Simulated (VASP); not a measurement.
Write the native input for VASP 6.6.1 that does the following.

```
Task                   : single point
Functional             : PBEsol
Potentials or basis    : VASP PAW PBE potentials, release 64 (Zn, O_h, H_h)
Cutoff                 : 1000 eV
k mesh                 : 4 × 4 × 8
Occupations            : gaussian, width 0.05 eV
Spin                   : no spin polarisation
Dipole correction      : no
Further INCAR settings : ALGO = Normal; EDIFF = 1e-06; NBANDS = 46
```

The structure of Zn4HO4 (a cell with a defect) lies in POSCAR:

```
Zn4HO4
1.0
    5.5148137916      0.0000000000      0.0000000000
    0.0000000000      5.5148137916      0.0000000000
    0.0000000000      0.0000000000      3.2430062931
Zn O H
4 4 1
Direct
    0.1820657240      0.1820657240      0.5000000000
    0.8179342760      0.8179342760      0.5000000000
    0.6820657240      0.3179342760      0.0000000000
    0.3179342760      0.6820657240      0.0000000000
    0.8180023132      0.1819976868      0.5000000000
    0.1819976868      0.8180023132      0.5000000000
    0.6819976868      0.6819976868      0.0000000000
    0.3180023132      0.3180023132      0.0000000000
    1.0000405349     -0.1180023132      0.4000000000
```

The input as run:

INCAR

```
SYSTEM = Zn4HO4
PREC = Accurate
ENCUT = 1000
EDIFF = 1E-6
ISMEAR = 0
SIGMA = 0.05
LREAL = .FALSE.
LASPH = .TRUE.
NELM = 120
ALGO = Normal
ISIF = 2
LWAVE = .FALSE.
LCHARG = .FALSE.
GGA = PS
NBANDS = 46
GGA_COMPAT = .FALSE.
```

KPOINTS

```
Automatic mesh
0
G
  4 4 8
  0 0 0
```

Potentials or basis: VASP PAW PBE potentials, release 64 (Zn, O_h, H_h).

The run is started by

```bash
$ cat potpaw_PBE.64/Zn/POTCAR potpaw_PBE.64/O_h/POTCAR potpaw_PBE.64/H_h/POTCAR > POTCAR
$ mpirun -np 1 vasp_std > vasp.out
```

It gave:

- Pressure: 19.9 GPa
- Largest force: 17.585 eV/Å
- Band gap on the k mesh: zero (an odd number of electrons rules out a gap without spin polarisation)

Caveat: the PAW data sets were made with another functional, which shifts forces and pressure a little; an odd number of electrons without spin polarisation forces a metal; a magnetic or distorted state may lie lower.

It took 8.9 min on 1 thread of Intel(R) Xeon(R) 6975P-C (Granite Rapids), with other jobs on the host, peak memory 0.79 GiB.
